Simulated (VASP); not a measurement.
# Os3Pd: single point with PBE

Crystal: Os3Pd.

```
Pd Os
1.0
     3.86449    0.00000    0.00000
     0.00000    3.86449    0.00000
     0.00000    0.00000    3.86449
Pd Os
1 3
Cartesian
  0.0000 0.0000 0.0000
  0.0000 1.9322 1.9322
  1.9322 0.0000 1.9322
  1.9322 1.9322 0.0000
```

```json
{
 "Program": "VASP 6.6.1",
 "Task": "single point",
 "Functional": "PBE",
 "Potentials or basis": "VASP PAW PBE potentials, release 64 (Pd, Os)",
 "Cutoff": "600 eV",
 "k mesh": "4 × 4 × 4",
 "Occupations": "gaussian, width 0.1 eV",
 "Spin": "no spin polarisation",
 "Dipole correction": "no",
 "Further INCAR settings": "ALGO = Normal; EDIFF = 1e-06; NBANDS = 25"
}
```

- Pressure: -0.4 GPa
- Band gap on the k mesh: zero (bands 17 and 18 overlap by 2.63 eV)

Levels at points of the mesh, in eV from the Fermi level:
```tsv
k point	band 14	band 15	band 16	band 17	band 18	band 19
(0.00, 0.00, 0.00)	0.65	0.65	1.01	1.01	1.91	1.91
(0.50, 0.00, 0.00)	-2.10	-1.58	-1.01	-0.99	-0.99	-0.94
(0.50, 0.50, 0.00)	-1.71	-1.71	-1.62	-1.62	-1.62	-0.44
(0.50, 0.50, 0.50)	-0.57	-0.57	-0.44	0.35	0.35	0.35
```

It took 16 s on 1 thread of Intel(R) Xeon(R) Processor (Emerald Rapids) (shared host), peak memory 0.18 GiB.

Caveat: the k points lie up to 0.41 Å⁻¹ apart, too coarse for converged energies and pressures of a metal; spin-orbit coupling is left out, which moves the levels of the heavy elements.
